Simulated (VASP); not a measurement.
# SnO2 (Pnnm) in VASP: single point with PBE

Aim: the single point of SnO2 with PBE.

All numbers are computed with VASP 6.6.1; they aren't measurements. Logs are shortened: lines on timing, memory, paths and dates and some standing lists are left out, and cuts for length are marked.

**1. The cell of the first run**

The structure is orthorhombic, space group Pnnm (No. 58). The conventional cell has a = 4.788 Å, b = 4.867 Å, c = 3.241 Å, α = 90.00°, β = 90.00°, γ = 90.00°. Within 2.8 Å of Sn (site symmetry 2/m) lie 6 O at 2.09 to 2.10 Å. O (site symmetry m) has 3 Sn at 2.09 to 2.10 Å and 1 O at 2.65 Å within 2.8 Å.

**2. Single point, PBE**

INCAR reads:

```
  PREC = Accurate
  ENCUT = 520
  EDIFF = 1E-6
  ISMEAR = 0
  SIGMA = 0.05
  LREAL = Auto
  LASPH = T
  NELM = 60
  ALGO = Normal
  ISIF = 2
  LWAVE = F
  LCHARG = F
  GGA = PE
  NBANDS = 238
```

KPOINTS reads:

```
regular mesh
0
Gamma
  2 2 1
```

POSCAR reads:

```
SnO2
1.0
   -4.7880040000     -4.8665820000      3.2408980000
   -4.7880040000      4.8665820000      3.2408980000
   -9.5760080000      0.0000000000     -6.4817960000
Sn O
16 32
Direct
    0.7500000000      0.2500000000      0.7500000000
    0.0000000000      0.5000000000      0.5000000000
    0.2500000000      0.7500000000      0.7500000000
    0.2500000000      0.7500000000      0.2500000000
    0.5000000000      0.0000000000      0.0000000000
    0.5000000000      0.0000000000      0.5000000000
    0.7500000000      0.2500000000      0.2500000000
    0.0000000000      0.5000000000      0.0000000000
    0.0000000000      0.0000000000      0.0000000000
    0.2500000000      0.2500000000      0.7500000000
    0.5000000000      0.5000000000      0.0000000000
    0.5000000000      0.5000000000      0.5000000000
    0.7500000000      0.7500000000      0.2500000000
    0.7500000000      0.7500000000      0.7500000000
    0.0000000000      0.0000000000      0.5000000000
    0.2500000000      0.2500000000      0.2500000000
    0.7665160000      0.0875570000      0.9270360000
    0.0165160000      0.3375570000      0.6770360000
    0.2665160000      0.5875570000      0.9270360000
    0.2665160000      0.5875570000      0.4270360000
    0.5165160000      0.8375570000      0.1770360000
    0.5165160000      0.8375570000      0.6770360000
    0.7665160000      0.0875570000      0.4270360000
    0.0165160000      0.3375570000      0.1770360000
    0.8375580000      0.0165150000      0.6770360000
    0.0875580000      0.2665150000      0.4270360000
    0.3375580000      0.5165150000      0.6770360000
    0.3375580000      0.5165150000      0.1770360000
    0.5875580000      0.7665150000      0.9270360000
    0.5875580000      0.7665150000      0.4270360000
    0.8375580000      0.0165150000      0.1770360000
    0.0875580000      0.2665150000      0.9270360000
    0.6624420000      0.4834850000      0.8229640000
    0.9124420000      0.7334850000      0.5729640000
    0.1624430000      0.9834850000      0.8229640000
    0.1624420000      0.9834850000      0.3229640000
    0.4124420000      0.2334850000      0.0729640000
    0.4124420000      0.2334850000      0.5729640000
    0.6624420000      0.4834850000      0.3229640000
    0.9124420000      0.7334850000      0.0729640000
    0.4834840000      0.1624430000      0.8229640000
    0.7334840000      0.4124430000      0.5729640000
    0.9834850000      0.6624430000      0.8229640000
    0.9834840000      0.6624430000      0.3229640000
    0.2334840000      0.9124430000      0.0729640000
    0.2334850000      0.9124430000      0.5729640000
    0.4834850000      0.1624430000      0.3229640000
    0.7334850000      0.4124430000      0.0729640000
```

Potentials or basis: VASP PAW PBE potentials, release 64 (Sn_d, O).

Launch:

```sh
$ cat potpaw_PBE.64/Sn_d/POTCAR potpaw_PBE.64/O/POTCAR > POTCAR
$ mpirun -np 1 vasp_std > vasp.out
```

OUTCAR:

```text
PREC = Accurate
   ENCUT = 520
   EDIFF = 1E-6
   ISMEAR = 0
   LREAL = Auto
   LASPH = T
   NELM = 60
   ISIF = 2
   GGA = PE

 ion  position               nearest neighbor table
   1  0.750  0.250  0.750-  17 2.09  42 2.09  41 2.09  18 2.09  25 2.10  33 2.10   2 3.24   5 3.24

   2  0.000  0.500  0.500-  18 2.09  44 2.09  42 2.09  20 2.09  26 2.10  34 2.10   1 3.24   4 3.24

   3  0.250  0.750  0.750-  43 2.09  46 2.09  19 2.09  22 2.09  35 2.10  27 2.10   6 3.24   8 3.24

   4  0.250  0.750  0.250-  20 2.09  45 2.09  44 2.09  21 2.09  28 2.10  36 2.10   2 3.24   5 3.24

   5  0.500  0.000  0.000-  21 2.09  41 2.09  17 2.09  45 2.09  29 2.10  37 2.10   1 3.24   4 3.24

   6  0.500  0.000  0.500-  46 2.09  47 2.09  22 2.09  23 2.09  30 2.10  38 2.10   3 3.24   7 3.24
[... 51 lines left out ...]
  47  0.483  0.162  0.323-   7 2.09   6 2.09  16 2.10
  48  0.733  0.412  0.073-   8 2.09   7 2.09  11 2.10

  LATTYP: Found a base centered monoclinic cell.
 ALAT       =    11.5634600618
 B/A-ratio  =     0.8417172670
 C/A-ratio  =     1.0000000000
 COS(beta)  =    -0.3715870834

  Lattice vectors:

 A1 = (   4.7880040000,   4.8665820000,  -3.2408980000)
 A2 = (   4.7880040000,  -4.8665820000,  -3.2408980000)
 A3 = (  -9.5760080000,   0.0000000000,  -6.4817960000)

Analysis of symmetry for initial positions (statically):
=====================================================================
 Subroutine PRICEL returns following result:

  LATTYP: Found a simple orthorhombic cell.
 ALAT       =     3.2408980000
 B/A-ratio  =     1.4773695439
 C/A-ratio  =     1.5016152930

  Lattice vectors:

 A1 = (   0.0000000000,   0.0000000000,  -3.2408980000)
 A2 = (  -4.7880040000,   0.0000000000,   0.0000000000)
 A3 = (   0.0000000000,   4.8665820000,   0.0000000000)

   8 primitive cells build up your supercell.

 Routine SETGRP: Setting up the symmetry group for a
 base centered monoclinic supercell.

 Subroutine GETGRP returns: Found  4 space group operations
 (whereof  2 operations were pure point group operations)
 out of a pool of  4 trial point group operations.

The static configuration has the point symmetry S_2 .
 The point group associated with its full space group is C_2h.

Analysis of symmetry for dynamics (positions and initial velocities):
=====================================================================
 Subroutine PRICEL returns following result:

  LATTYP: Found a simple orthorhombic cell.
 ALAT       =     3.2408980000
 B/A-ratio  =     1.4773695439
 C/A-ratio  =     1.5016152930

  Lattice vectors:

 A1 = (   0.0000000000,   0.0000000000,  -3.2408980000)
 A2 = (  -4.7880040000,   0.0000000000,   0.0000000000)
 A3 = (   0.0000000000,   4.8665820000,   0.0000000000)

   8 primitive cells build up your supercell.

 Routine SETGRP: Setting up the symmetry group for a
 base centered monoclinic supercell.

 Subroutine GETGRP returns: Found  4 space group operations
 (whereof  2 operations were pure point group operations)
 out of a pool of  4 trial point group operations.

The dynamic configuration has the point symmetry S_2 .
 The point group associated with its full space group is C_2h.

 Subroutine INISYM returns: Found  4 space group operations
 (whereof  2 operations are pure point group operations),
 and found     8 'primitive' translations

----------------------------------------------------------------------------------------

                                     Primitive cell

  volume of cell :      75.5169

  direct lattice vectors                    reciprocal lattice vectors
     0.000000000  0.000000000 -3.240898000     0.000000000  0.000000000 -0.308556456
    -4.788004000  0.000000000  0.000000000    -0.208855298  0.000000000  0.000000000
     0.000000000  4.866582000  0.000000000     0.000000000  0.205483027  0.000000000

  length of vectors
     3.240898000  4.788004000  4.866582000     0.308556456  0.208855298  0.205483027

  position of ions in fractional coordinates (direct lattice)
     0.500000000  0.500000000  0.500000000
     0.000000000  0.000000000  0.000000000
     0.999999000  0.708145000  0.321041000
     0.499999000  0.208145000  0.178957000
     0.500001000  0.791855000  0.821043000
     0.000001000  0.291855000  0.678959000

  ion indices of the primitive-cell ions
   primitive index   ion index
                 1           1
                 2           9
                 3          17
                 4          25
                 5          33
                 6          42

----------------------------------------------------------------------------------------

 KPOINTS: regular mesh

Automatic generation of k-mesh.
 Grid dimensions read from file:
 generate k-points for:    2    2    1

 Generating k-lattice:

  Cartesian coordinates                     Fractional coordinates (reciprocal lattice)
    -0.026106912 -0.051370757  0.038569557     0.500000000  0.000000000  0.000000000
    -0.026106912  0.051370757  0.038569557     0.000000000  0.500000000  0.000000000
    -0.052213824  0.000000000 -0.077139114     0.000000000  0.000000000  1.000000000

  Length of vectors
     0.069340726  0.069340726  0.093148947

  Shift w.r.t. Gamma in fractional coordinates (k-lattice)
     0.000000000  0.000000000  0.000000000

 Subroutine IBZKPT returns following result:
 ===========================================

 Found      3 irreducible k-points:

 Following reciprocal coordinates:
            Coordinates               Weight
  0.000000  0.000000  0.000000      1.000000
  0.500000  0.000000  0.000000      2.000000
  0.500000  0.500000  0.000000      1.000000
   k-points           NKPTS =      3   k-points in BZ     NKDIM =      3   number of bands    NBANDS=    238
   number of dos      NEDOS =    301   number of ions     NIONS =     48
   total plane-waves  NPLWV = 282240
   dimension x,y,z NGX =    56 NGY =   56 NGZ =   90
   dimension x,y,z NGXF=   112 NGYF=  112 NGZF=  180
   ions per type =              16  32
   NGX,Y,Z   is equivalent  to a cutoff of  12.32, 12.32, 12.94 a.u.
   NGXF,Y,Z  is equivalent  to a cutoff of  24.64, 24.64, 25.88 a.u.
 SYSTEM =  unknown system
   PREC   = accura    normal or accurate (medium, high low for compatibility)
   ISTART =      0    job   : 0-new  1-cont  2-samecut
   ICHARG =      2    charge: 1-file 2-atom 10-const
   ISPIN  =      1    spin polarized calculation?
   LNONCOLLINEAR =      F non collinear calculations
   LSORBIT =      F    spin-orbit coupling
   LASPH  =      T    aspherical Exc in radial PAW
   ENCUT  =  520.0 eV  38.22 Ry    6.18 a.u.  14.05 14.05 21.50*2*pi/ulx,y,z
   NELM   =     60;   NELMIN=  2; NELMDL= -5     # of ELM steps
   EDIFF  = 0.1E-05   stopping-criterion for ELM
   LREAL  =      T    real-space projection
   EDIFFG = 0.1E-04   stopping-criterion for IOM
   NSW    =      0    number of steps for IOM
   IBRION =     -1    ionic relax: 0-MD 1-quasi-New 2-CG
   NFREE  =      0    steps in history (QN), initial steepest desc. (CG)
   ISIF   =      2    stress and relaxation
   ISYM   =      2    0-nonsym 1-usesym 2-fastsym
   POTIM  = 0.5000    time-step for ionic-motion
   TEBEG  =    0.0;   TEEND  =   0.0 temperature during run
   PSTRESS=    0.0 pullay stress
   NELECT =     416.0000    total number of electrons
   NUPDOWN=      -1.0000    fix difference up-down
   EMIN   =  10.00;   EMAX   =-10.00  energy-range for DOS
   EFERMI =   0.00;   METHOD = LEGACY
   ISMEAR =     0;   SIGMA  =   0.05  broadening in eV -4-tet -1-fermi 0-gaus
   EFERMI_NEDOS =   21; number of points for ismear=-14 and -15
   IALGO  =     38    algorithm
   IMIX   =      4    mixing-type and parameters
     AMIX     =   0.40;   BMIX     =  1.00
     AMIX_MAG =   1.60;   BMIX_MAG =  1.00
  volume/ion in A,a.u.               =      12.59        84.94
  Fermi-wavevector in a.u.,A,eV,Ry     =   1.445644  2.731871 28.434627  2.089886
  Thomas-Fermi vector in A             =   2.563802
   LORBIT       =      0    0 simple, 1 ext, 2 COOP (PROOUT), +10 PAW based schemes
   GGA     = PE    functional components
   LHFCALC =     F    Hartree Fock is set to
   AEXX    =    0.0000 exact exchange contribution
   IVDW    =     0    specifies the selected vdW correction
   LEPSILON=     F    determine dielectric tensor
   LRPA    =     F    only Hartree local field effects (RPA)
 non-spin polarized calculation
 Gauss-broadening in eV      SIGMA  =   0.05
  energy-cutoff  :      520.00
  volume of cell :      604.13
 maximum number of plane-waves:     16280
   NGX = 29   NGY = 29   NGZ = 43

 number of electron     416.0000042 magnetization

 Free energy of the ion-electron system (eV)
  ---------------------------------------------------
  ext. energy  EPLUGINS =         0.00000000
  ---------------------------------------------------
  free energy    TOTEN  =      -298.30130532 eV

  energy without entropy =     -298.30130532  energy(sigma->0) =     -298.30130532

 E-fermi :   5.6500     XC(G=0): -10.9768

 val. band max:        5.4286459530   @ k =   0.0000   0.0000   0.0000
 cond. band min:       6.2189185714   @ k =   0.0000   0.0000   0.0000
 fundamental gap:      0.7902726185
 Fermi energy:         5.6499910131

 k-point     1 :       0.0000    0.0000    0.0000
  band No.  band energies     occupation
      1     -15.5037      2.00000
      2     -15.4469      2.00000
      3     -15.4468      2.00000
      4     -15.4422      2.00000
      5     -15.4420      2.00000
      6     -15.2750      2.00000
[... 212 lines left out ...]
    219      11.2701      0.00000
    220      11.2701      0.00000

 k-point     2 :       0.5000    0.0000    0.0000
  band No.  band energies     occupation
      1     -15.3635      2.00000
      2     -15.3635      2.00000
      3     -15.3619      2.00000
      4     -15.3618      2.00000
      5     -15.3554      2.00000
      6     -15.3554      2.00000
[... 212 lines left out ...]
    219      10.7491      0.00000
    220      10.7491      0.00000

 k-point     3 :       0.5000    0.5000    0.0000
  band No.  band energies     occupation
      1     -15.3015      2.00000
      2     -15.3012      2.00000
      3     -15.2906      2.00000
      4     -15.2903      2.00000
      5     -15.2749      2.00000
      6     -15.2749      2.00000
[... 212 lines left out ...]
    219      10.2466      0.00000
    220      10.2466      0.00000
 [bands above 220 left out]

------------------------ aborting loop because EDIFF is reached ----------------------------------------

  FORCE on cell =-STRESS in cart. coord.  units (eV):
  Direction    XX          YY          ZZ          XY          YZ          ZX
  --------------------------------------------------------------------------------------
  -------------------------------------------------------------------------------------
  Total        0.4535257     -0.3272076     -0.7730361      0.0000000      0.0000000      0.1993364
  in kB        1.2027589     -0.8677609     -2.0501067      0.0000000      0.0000000      0.5286440
  external PRESSURE =      -0.5717029 kB  Pullay stress =       0.0000000 kB

 VOLUME and BASIS-vectors are now :
 -----------------------------------------------------------------------------
  energy-cutoff  :      520.00
  volume of cell :      604.13
      direct lattice vectors                 reciprocal lattice vectors
    -4.788004000 -4.866582000  3.240898000    -0.052213824 -0.102741513  0.077139114
    -4.788004000  4.866582000  3.240898000    -0.052213824  0.102741513  0.077139114
    -9.576008000  0.000000000 -6.481796000    -0.052213824  0.000000000 -0.077139114

 POSITION                                       TOTAL-FORCE (eV/Angst)
 -----------------------------------------------------------------------------------
    -11.97001     -2.43329     -1.62045        -0.000000     -0.000000     -0.000000
     -7.18201      2.43329     -1.62045        -0.000000     -0.000000     -0.000000
    -11.97001      2.43329     -1.62045        -0.000000     -0.000000     -0.000000
     -7.18201      2.43329      1.62045        -0.000000     -0.000000     -0.000000
     -2.39400     -2.43329      1.62045        -0.000000     -0.000000     -0.000000
     -7.18201     -2.43329     -1.62045        -0.000000     -0.000000     -0.000000
[... 40 lines left out ...]
     -6.18541     -1.56238      0.00000        -0.040059      0.030262      0.000125
     -6.18541     -1.56238      3.24090        -0.040059      0.030262      0.000125
 -----------------------------------------------------------------------------------
    total drift:                                0.024467      0.024926     -0.018124

  FREE ENERGIE OF THE ION-ELECTRON SYSTEM (eV)
  ---------------------------------------------------
  free  energy   TOTEN  =      -298.3013053175 eV

  energy  without entropy=     -298.3013053175  energy(sigma->0) =     -298.30130532
```

Run time: 25 min. Hardware: 1 thread of Intel Xeon Platinum 8259CL at 2.50GHz (Skylake/Cascade Lake), shared host; peak memory 0.73 GiB.

What came out:

* Free energy: -298.3013 eV
* Pressure: -0.1 GPa
* Largest force: 0.050 eV/Å
* Band gap on the k mesh: 0.79 eV

Forces in eV/Å, atoms in the order of the input:
```
Sn   0.000  0.000  0.000
Sn   0.000  0.000  0.000
Sn   0.000  0.000  0.000
Sn   0.000  0.000  0.000
Sn   0.000  0.000  0.000
Sn   0.000  0.000  0.000
Sn   0.000  0.000  0.000
Sn   0.000  0.000  0.000
Sn   0.000  0.000  0.000
Sn   0.000  0.000  0.000
Sn   0.000  0.000  0.000
Sn   0.000  0.000  0.000
Sn   0.000  0.000  0.000
Sn   0.000  0.000  0.000
Sn   0.000  0.000  0.000
Sn   0.000  0.000  0.000
O    0.040 -0.030  0.000
O    0.040 -0.030  0.000
O    0.040 -0.030  0.000
O    0.040 -0.030  0.000
O    0.040 -0.030  0.000
O    0.040 -0.030  0.000
O    0.040 -0.030  0.000
O    0.040 -0.030  0.000
O    0.040  0.030  0.000
O    0.040  0.030  0.000
O    0.040  0.030  0.000
O    0.040  0.030  0.000
O    0.040  0.030  0.000
O    0.040  0.030  0.000
O    0.040  0.030  0.000
O    0.040  0.030  0.000
O   -0.040 -0.030  0.000
O   -0.040 -0.030  0.000
O   -0.040 -0.030  0.000
O   -0.040 -0.030  0.000
O   -0.040 -0.030  0.000
O   -0.040 -0.030  0.000
O   -0.040 -0.030  0.000
O   -0.040 -0.030  0.000
O   -0.040  0.030  0.000
O   -0.040  0.030  0.000
O   -0.040  0.030  0.000
O   -0.040  0.030  0.000
O   -0.040  0.030  0.000
O   -0.040  0.030  0.000
O   -0.040  0.030  0.000
O   -0.040  0.030  0.000
```

Stress tensor (GPa, compression positive):
```
 0.12  0.00  0.05
 0.00 -0.09  0.00
 0.05  0.00 -0.21
```

Levels at points of the mesh, in eV from the valence-band top:
```csv
k point,band 204,band 205,band 206,band 207,band 208,band 209,band 210,band 211,band 212,band 213
"(0.00, 0.00, 0.00)",-0.60,-0.60,-0.38,-0.38,0.00,0.79,3.79,3.79,4.34,4.34
"(0.50, 0.00, 0.00)",-0.61,-0.40,-0.40,-0.30,-0.30,2.83,2.83,3.79,3.79,4.85
"(0.50, 0.50, 0.00)",-0.55,-0.43,-0.43,-0.38,-0.38,3.79,3.79,3.86,3.86,4.01
```

Caveat: the k points lie up to 0.59 Å⁻¹ apart; semilocal functionals underestimate gaps, and a narrow one can read as zero; spin-orbit coupling is left out, which moves the levels of the heavy elements.
